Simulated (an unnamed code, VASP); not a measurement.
# Two plane-wave programs on NaInTe

```
Na In Te
1.0
     4.44096    0.00000    0.00000
     0.00000    4.44096    0.00000
     0.00000    0.00000    4.71409
Na In Te
1 1 1
Direct
  0.00000 0.00000 0.00000
  0.50000 0.50000 0.50000
  0.00000 0.00000 0.50000
```

Alike in both runs: task single point; functional PBE; k mesh 4 × 4 × 4; occupations gaussian, width 0.1 eV; no spin polarisation.

```csv
,VASP,unnamed code
version,VASP 6.6.1,unnamed code
potentials or method,"VASP PAW PBE potentials, release 64 (Na_pv, In_d, Te)","scalar-relativistic, plane waves, PAW"
plane-wave cutoff (eV),520,420
valence electrons in the cell,26,38
```

The unnamed code gave:

- gap on the k mesh at the Fermi level (eV): none
- pressure (GPa): 12.7
- traceless stress, the component that is largest in VASP (GPa): 18.57

Problem. What did VASP give for the same quantities?

Solution. gap on the k mesh at the Fermi level (eV): none; pressure (GPa): 12.8; traceless stress, the component that is largest in VASP (GPa): 18.67.

A gap of «none» marks a metal or a gap that the smearing closes. The functional is the same, so the differences come from potentials, cutoffs and numerics. VASP's potentials hold 26 valence electrons a cell and the unnamed code's 38, so a difference there can come from the potentials and not from the codes.

Neither program's run includes spin-orbit coupling.

Cost of the runs:

- unnamed code: 1.7 s of wall time on 1 thread of an AMD EPYC 7R13 (Zen 3), started by `dft run input.yaml --threads 1 --pin off --max-ram 2560MiB --backend cpu --events-out ev --progress --plain --runs-dir out`.

Each run was timed once on a shared host, so it is rough. A run may also have computed things that aren't shown. The unnamed code was a development build. These times show the scale of the cost.
